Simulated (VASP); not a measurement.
**TaN: single point with PBE+D3(BJ)**

The system is TaN.

```xyz
2
Lattice="0.0000 2.1921 2.1921 2.1921 0.0000 2.1921 2.1921 2.1921 0.0000" Properties=species:S:1:pos:R:3 pbc="T T T"
Ta    0.0000    0.0000    0.0000
N     2.1921    2.1921    2.1921
```

- Program: VASP 6.6.1
- Task: single point
- Functional: PBE
- Dispersion: D3(BJ)
- Potentials or basis: VASP PAW PBE potentials, release 64 (Ta_pv, N)
- Cutoff: 600 eV
- k mesh: 16 × 16 × 16
- Occupations: gaussian, width 0.1 eV
- Spin: no spin polarisation
- Dipole correction: no
- Further INCAR settings: ALGO = Normal; EDIFF = 1e-06; NBANDS = 15

```
Pressure                   : 1.0 GPa
Band gap on the k mesh     : zero (bands 8 and 9 overlap by 4.06 eV)
Dispersion energy per atom : -0.477 eV
```

Levels at points of the mesh, in eV from the Fermi level:
```tsv
k point	band 5	band 6	band 7	band 8	band 9	band 10	band 11	band 12
(0.00, 0.00, 0.00)	-3.85	-3.85	-3.85	-2.12	-2.12	-2.12	0.07	0.07
(0.50, 0.00, 0.00)	-10.45	-7.64	-7.64	1.94	1.94	2.03	3.86	7.64
(0.50, 0.50, 0.00)	-6.66	-5.52	-4.66	-4.66	2.15	3.60	3.60	4.64
```

Wall time 74 s on 1 thread of Intel(R) Xeon(R) Processor (Emerald Rapids), with other jobs on the host, peak memory 0.21 GiB.

Caveat: spin-orbit coupling is left out, which moves the levels of the heavy elements.
